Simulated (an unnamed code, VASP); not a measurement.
## F in VASP and in the unnamed code

Contents of INCAR:

```
ALGO = Normal
EDIFF = 1E-7
EDIFFG = -0.005
ENCUT = 600
IBRION = 2
ISIF = 3
ISMEAR = -1
LASPH = T
LCHARG = F
LREAL = F
LWAVE = F
NELM = 60
NSW = 60
PREC = Accurate
SIGMA = 0.08
```

KPOINTS

```
k-points
0
Gamma
  17 17 17
```

The input POSCAR:

```
F
1.0
    2.4124354551      0.0000000000      0.0000000000
    0.0000000000      2.4124354551      0.0000000000
    0.0000000000      0.0000000000      2.4124354551
F
1
Direct
    0.0000000000      0.0000000000      0.0000000000
```

Input for the unnamed code:

```yaml
crystal:
  lattice:
    - [2.4124354551, 0.0, 0.0]
    - [0.0, 2.4124354551, 0.0]
    - [0.0, 0.0, 2.4124354551]
  atoms:
    - { symbol: F, position: [0.0, 0.0, 0.0] }
kpoints:
  mp_grid: { grid: [17, 17, 17] }
scf:
  occupations: { method: fermi_dirac, width: 0.08 }
hamiltonian:
  xc: lda
  pseudopotentials: { kind: paw }
output:
  forces: true
  stress: true
relax:
  f_tol: 0.005
  max_steps: 40
  cell: {}
```

Alike in both runs: task relaxation of cell and atoms; functional LDA; k mesh 17 × 17 × 17; occupations fermi-dirac, width 0.08 eV; no spin polarisation.

|  | VASP | unnamed code |
| --- | --- | --- |
| version | VASP 6.6.1 | unnamed code |
| potentials or method | VASP PAW LDA potentials, release 64 (F) | PAW with the unnamed code's default frozen-core files, scalar-relativistic |
| plane-wave cutoff (eV) | 600 | 420 |
| valence electrons in the cell | 7 | 7 |

VASP gave:

* relaxed volume (Å³/atom): 9.03
* relaxed length of the cell vector where the two differ most in proportion (Å): 2.082

Problem. Which values does the unnamed code return?

Solution. Relaxed volume (Å³/atom): 9.05; relaxed length of the cell vector where the two differ most in proportion (Å): 2.084.

LDA's correlation is that of Perdew and Zunger in VASP and of Perdew and Wang (1992) in the unnamed code.

Noted on VASP's run: the volume moved by over 15 %.

Run times:

- unnamed code: 5 s of wall time on 1 thread of an Intel Xeon 6975P-C (Granite Rapids), started by `dft run input.yaml --threads 1 --pin off --max-ram 2048MiB --backend cpu --events-out ev --progress --plain --runs-dir out`.

Each run was timed once on a shared host, so it is rough. The unnamed code's time covers its whole relaxation, of 12 steps. The unnamed code was a development build. These times show the scale of the cost.
